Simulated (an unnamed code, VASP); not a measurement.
One calculation of ZnInO, two programs

File INCAR:

```
SYSTEM = ZnInO
PREC = Accurate
ENCUT = 520
EDIFF = 1E-6
ISMEAR = 0
SIGMA = 0.1
LREAL = .FALSE.
LASPH = .TRUE.
NELM = 150
ALGO = Normal
ISIF = 2
LWAVE = .FALSE.
LCHARG = .TRUE.
ISPIN = 2
MAGMOM = 0 0 0 0 1 1
LORBIT = 11
GGA = PE
LELF = .TRUE.
LVHAR = .TRUE.
NBANDS = 44
```

Contents of KPOINTS:

```
regular mesh
0
G
  4 4 2
  0 0 0
```

File POSCAR:

```
ZnInO
1.0
    3.8395578032      0.0000000000      0.0000000000
    0.0000000000      3.8395578032      0.0000000000
    0.0000000000      0.0000000000      8.5283635314
Zn In O
2 2 2
Direct
    0.0000000000      0.0000000000      0.0000000000
    0.5000000000      0.5000000000      0.0000000000
    0.0000000000      0.5000000000      0.3757037307
    0.5000000000      0.0000000000      0.6242962693
    0.0000000000      0.5000000000      0.9246128495
    0.5000000000      0.0000000000      0.0753871505
```

Input for the unnamed code:

```yaml
crystal:
  lattice:
    - [3.8395578032, 0.0, 0.0]
    - [0.0, 3.8395578032, 0.0]
    - [0.0, 0.0, 8.5283635314]
  atoms:
    - { symbol: Zn, position: [0.0, 0.0, 0.0] }
    - { symbol: Zn, position: [0.5, 0.5, 0.0] }
    - { symbol: In, position: [0.0, 0.5, 0.3757037307] }
    - { symbol: In, position: [0.5, 0.0, 0.6242962693] }
    - { symbol: O, position: [0.0, 0.5, 0.9246128495], spin: 1.0 }
    - { symbol: O, position: [0.5, 0.0, 0.0753871505], spin: 1.0 }
basis:
  ecutwfc: 420
kpoints:
  mp_grid: { grid: [4, 4, 2] }
hamiltonian:
  xc: pbe
scf:
  occupations: { method: gaussian, width: 0.1 }
  lower_state_search: "off"
output:
  forces: true
  stress: true
  eigenvalues: true
  populations: true
magnetization:
  spin_polarized: true
```

Change from the starting cell: species swapped into the ErTiSi type (P4/nmm, No. 129).

Alike in both runs: task single point; functional PBE; k mesh 4 × 4 × 2; occupations gaussian, width 0.1 eV; collinear spin.

|  | VASP | unnamed code |
| --- | --- | --- |
| version | VASP 6.6.1 | unnamed code |
| potentials or method | VASP PAW PBE potentials, release 64 (Zn, In_d, O) | scalar-relativistic, plane waves, PAW |
| plane-wave cutoff (eV) | 520 | 420 |
| valence electrons in the cell | 62 | 62 |

VASP gave:

```
gap on the k mesh at the Fermi level (eV)                     : none
pressure (GPa)                                                : 0.4
traceless stress, the component that is largest in VASP (GPa) : -0.06
rms of the force components (eV/Å)                            : 0.014
net moment per atom (μB)                                      : 0.00
```

**Question.** Which values does the unnamed code return?

**Answer.** gap on the k mesh at the Fermi level (eV): none; pressure (GPa): 0.0; traceless stress, the component that is largest in VASP (GPa): 0.27; rms of the force components (eV/Å): 0.017; net moment per atom (μB): 0.00.

Atom by atom the forces differ by 0.024 eV/Å (rms over components). A gap of «none» marks a metal or a gap that the smearing closes. With one functional, cell and mesh, what is left measures potentials, basis and numerics. The unnamed code's warnings: seeded moment not kept.

The k mesh is coarse, so the values compare programs but aren't converged.

Run times:

|  | unnamed code | VASP |
| --- | --- | --- |
| wall time | 31 s | not given |
| run on | 1 thread | 1 core |
| processor | Intel Xeon at 2.5 GHz (Skylake/Cascade Lake) | AMD EPYC 9R45 (Zen 5) |
| launch command | `dft run input.yaml --threads 1 --pin off --max-ram 2560MiB --backend cpu --events-out ev --progress --plain --runs-dir out` | `mpirun -np 1 vasp_std > vasp.out` |

Each run was timed once on a shared host, so it is rough. A time includes anything else that the run computed. The unnamed code was a development build. These times show the scale of the cost.
